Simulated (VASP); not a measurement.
Set up this calculation in VASP 6.6.1, as the native input.

```
Task                   : single point
Functional             : LDA
Potentials or basis    : VASP PAW LDA potentials, release 64 (Se, W_sv)
Cutoff                 : 400 eV
k mesh                 : 12 × 12 × 1
Occupations            : gaussian, width 0.04 eV
Spin                   : no spin polarisation
Dipole correction      : yes
Further INCAR settings : ALGO = Normal; EDIFF = 1e-06; NBANDS = 20; NELMDL = -8
```

The structure of WSe2 lies in POSCAR:

```
WSe2
1.0
    3.2142828270      0.0000000000      0.0000000000
   -1.6071414135      2.7836505831      0.0000000000
    0.0000000000      0.0000000000     24.5600000000
Se W
2 1
Direct
    0.6666666667      0.3333333333      0.3045734753
    0.6666666667      0.3333333333      0.4412546463
    0.3333333333      0.6666666667      0.3729111300
```

The input as run:

INCAR

```
SYSTEM = WSe2
PREC = Accurate ; ENCUT = 400
EDIFF = 1E-6 ; ISMEAR = 0
SIGMA = 0.04 ; LREAL = .False.
LASPH = .True. ; NELM = 120
ALGO = Normal ; ISIF = 2
LWAVE = .False. ; LCHARG = .False.
LDIPOL = .True. ; IDIPOL = 3
DIPOL = 0.5 0.5 0.373 ; GGA = CA
NBANDS = 20 ; GGA_COMPAT = .False.
NELMDL = -8
```

KPOINTS

```
regular mesh
0
Gamma
  12 12 1
  0 0 0
```

Potentials or basis: VASP PAW LDA potentials, release 64 (Se, W_sv).

Launch:

```sh
$ cat potpaw_LDA.64/Se/POTCAR potpaw_LDA.64/W_sv/POTCAR > POTCAR
$ mpirun -np 1 vasp_std > vasp.out
```

Results of the run:

```json
{
  "Largest force": "0.096 eV/Å",
  "Band gap on the k mesh": "1.63 eV (least direct gap 1.90 eV)"
}
```

Caveat: spin-orbit coupling is left out, which moves the levels of the heavy elements.

Wall time 87 s on 1 thread of AMD EPYC 7R43 64-Core Processor (Zen 3) (shared host), peak memory 0.21 GiB.
